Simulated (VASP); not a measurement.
Runs of VASP 6.6.1 on KSi2. The structure is that of space group F-43m (No. 216), or close to it. The cells are those of the table. The cell was generated, and may not be a known phase.

```csv
task,cell,k mesh,gap on the mesh (eV),pressure (GPa),relaxed volume (Å³/atom)
single point,"a = 4.689 Å, angles 60.0°, 3 atoms",4 × 4 × 4,none,(a),-
single point,"a = 4.762 Å, angles 60.0°, 3 atoms",12 × 12 × 12,none,0.1,-
relaxation of cell and atoms,"relaxed from a = 4.836 Å, angles 60.0°, 3 atoms",4 × 4 × 4,none,0.0,24.59
relaxation of cell and atoms,"relaxed from a = 4.689 Å, angles 60.0°, 3 atoms",12 × 12 × 12,none,0.0,25.57
```

Alike in all rows: level PBE; potentials or basis VASP PAW PBE potentials, release 64 (K_sv, Si); no spin polarisation; cutoff (eV) 500; smearing gaussian 0.1 eV.

Problem. Fill in the values left out.

Solution. (a) 0.3.

Caveats: some runs use coarse meshes; an odd number of electrons without spin polarisation forces a metal; a magnetic or distorted state may lie lower.

A gap of «none» marks levels without a gap at the run's occupations.

Wall-clock times with 3 atoms in the input: PBE single point (2 runs), 7.9 to 62 s each; PBE cell relaxation (2 runs), 28 s to 2.9 min each. They ran on one MPI rank of Intel Xeon (Emerald Rapids) or Intel Xeon 8481C. The times give a sense of scale, and aren't a controlled comparison. The hosts were shared with other jobs.
